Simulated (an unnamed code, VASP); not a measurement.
**Zr2NbC3: VASP beside the unnamed code**

```
CELL_PARAMETERS angstrom
3.12658 0.00000 0.00000
0.00000 3.12658 0.00000
0.00000 0.00000 9.55071
ATOMIC_POSITIONS crystal
Zr 0.00000 0.00000 0.32884
Zr 0.00000 0.00000 0.67116
Nb 0.00000 0.00000 0.00000
C 0.00000 0.50000 0.82600
C 0.50000 0.00000 0.17400
C 0.50000 0.50000 0.00000
```

Alike in both runs: task single point; functional PBE; k mesh 6 × 6 × 2; occupations gaussian, width 0.1 eV; collinear spin.

|  | VASP | unnamed code |
| --- | --- | --- |
| version | VASP 6.6.1 | unnamed code |
| potentials or method | VASP PAW PBE potentials, release 64 (Zr_sv, Nb_sv, C) | scalar-relativistic, plane waves, PAW |
| plane-wave cutoff (eV) | 600 | 420 |
| valence electrons in the cell | 49 | 49 |

```tsv
	VASP	unnamed code	unnamed code less VASP
gap on the k mesh at the Fermi level (eV)	none	none	-
pressure (GPa)	-0.3	-0.2	+0.13
traceless stress, the component that is largest in VASP (GPa)	0.12	0.06	-0.058
rms of the force components (eV/Å)	0.011	0.020	+0.0093
net moment per atom (μB)	0.07	0.07	0.000
size of the moment on the site where the two differ most (μB)	0.12	0.06	-0.058
```

Site moments also hang on the region over which each program counts them. Atom by atom the forces differ by 0.010 eV/Å (rms over components). A gap of «none» marks a metal or a gap that the smearing closes. With one functional, cell and mesh, what is left measures potentials, basis and numerics.

How long it took:

|  | VASP | unnamed code |
| --- | --- | --- |
| wall time | not given | 8.9 s |
| run on | 1 core | 1 thread |
| processor | virtual AMD Turin | AMD EPYC 9R45 (Zen 5) |
| launch command | `mpirun -np 1 vasp_std > vasp.out` | `dft run input.yaml --threads 1 --pin off --max-ram 2560MiB --backend cpu --events-out ev --progress --plain --runs-dir out` |

Each time is that of a single run on a shared host, so it is rough. A time includes anything else that the run computed. The unnamed code was a development build. These times show the scale of the cost.
